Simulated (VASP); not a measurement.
# MoHSe2: single point with PBE+D3(BJ)

MoHSe2, a slab with vacuum:

```
CELL_PARAMETERS angstrom
3.28206 0.00000 0.00000
-1.64103 2.84234 0.00000
0.00000 0.00000 18.85000
ATOMIC_POSITIONS crystal
Se 0.33333 0.66667 0.21220
Se 0.33333 0.66667 0.38992
Mo 0.00000 0.00000 0.30106
H 0.50000 0.33333 0.44523
```

```yaml
Program: VASP 6.6.1
Task: single point
Functional: PBE
Dispersion: D3(BJ)
Potentials_or_basis: VASP PAW PBE potentials, release 64 (Se, Mo_sv, H)
Cutoff: 400 eV
k_mesh: 9 × 9 × 1
Occupations: gaussian, width 0.05 eV
Spin: collinear spin
Starting_moments: "[0.0, 0.0, 0.0, 1.0] μB"
Dipole_correction: yes
Further_INCAR_settings: ALGO = Normal; EDIFF = 1e-06; NBANDS = 26; NELMDL = -8
```

```
Largest force                                         : 1.705 eV/Å
Net moment                                            : 0.00 μB per cell
Valence electrons inside the program's atomic spheres : Se 3.87; Mo 12.45; H 0.46
Dispersion energy per atom                            : -0.286 eV
```

Forces in eV/Å, atoms in the order of the input:
```
Se  -0.096 -0.012 -0.049
Se   0.893 -0.500  1.363
Mo  -0.522  0.099 -1.299
H   -0.276  0.414 -0.016
```

Levels at points of the mesh, in eV from the Fermi level:
Spin up:
```tsv
k point	band 10	band 11	band 12	band 13	band 14	band 15	band 16	band 17	band 18	band 19
(0.00, 0.00, 0.00)	-2.82	-1.87	-1.84	-1.30	1.37	2.01	2.39	2.41	2.74	4.22
```
Spin down:
```
           k point  band 11  band 12  band 13  band 14  band 15  band 16  band 17  band 18
(0.00, 0.00, 0.00)    -1.87    -1.84    -1.30     1.37     2.01     2.39     2.41     2.74
```

Wall time 13 min on 1 thread of Oxide Virtual Turin-like Processor (shared host), peak memory 0.4 GiB.
